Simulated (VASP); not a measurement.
Wanted: the native input for a VASP 6.6.1 run.

- Task: single point
- Functional: LDA
- Potentials or basis: VASP PAW LDA potentials, release 64 (W_sv)
- Cutoff: 520 eV
- k mesh: 13 × 13 × 1
- Occupations: fermi-dirac, width 0.08 eV
- Spin: no spin polarisation
- Dipole correction: yes
- Further INCAR settings: ALGO = Normal; EDIFF = 1e-06; NBANDS = 28

The structure of W lies in POSCAR:

```
W
1.0
    3.1348320012      0.0000000000      0.0000000000
    0.0000000000      3.1348320012      0.0000000000
    0.0000000000      0.0000000000     19.1348000000
W
3
Direct
    0.0000000000      0.0000000000      0.4249572345
    0.5000000000      0.5000000000      0.4999999971
    0.0000000000      0.0000000000      0.5750427685
```

The input as run:

INCAR

```
SYSTEM = W
PREC = Accurate
ENCUT = 520
EDIFF = 1E-6
ISMEAR = -1
SIGMA = 0.08
LREAL = .FALSE.
LASPH = .TRUE.
NELM = 60
ALGO = Normal
ISIF = 2
LWAVE = .FALSE.
LCHARG = .TRUE.
LDIPOL = .TRUE.
IDIPOL = 3
DIPOL = 0.5 0.5 0.500
GGA = CA
LELF = .TRUE.
LVHAR = .TRUE.
LVACPOTAV = .TRUE.
NBANDS = 28
```

KPOINTS

```
regular mesh
0
G
  13 13 1
  0 0 0
```

Potentials or basis: VASP PAW LDA potentials, release 64 (W_sv).

Launch:

```sh
$ cat potpaw_LDA.64/W_sv/POTCAR > POTCAR
$ mpirun -np 1 vasp_std > vasp.out
```

It gave:

```yaml
Largest_force: 0.139 eV/Å
Band_gap_on_the_k_mesh: zero (band 21 reaches 0.61 eV, above the bottom of band 22 at -0.80 eV)
```

Caveat: spin-orbit coupling is left out, which moves the levels of the heavy elements.

Wall time 4.6 min on 1 thread of AMD EPYC 7R43 64-Core Processor (Zen 3) (shared host), peak memory 0.25 GiB.
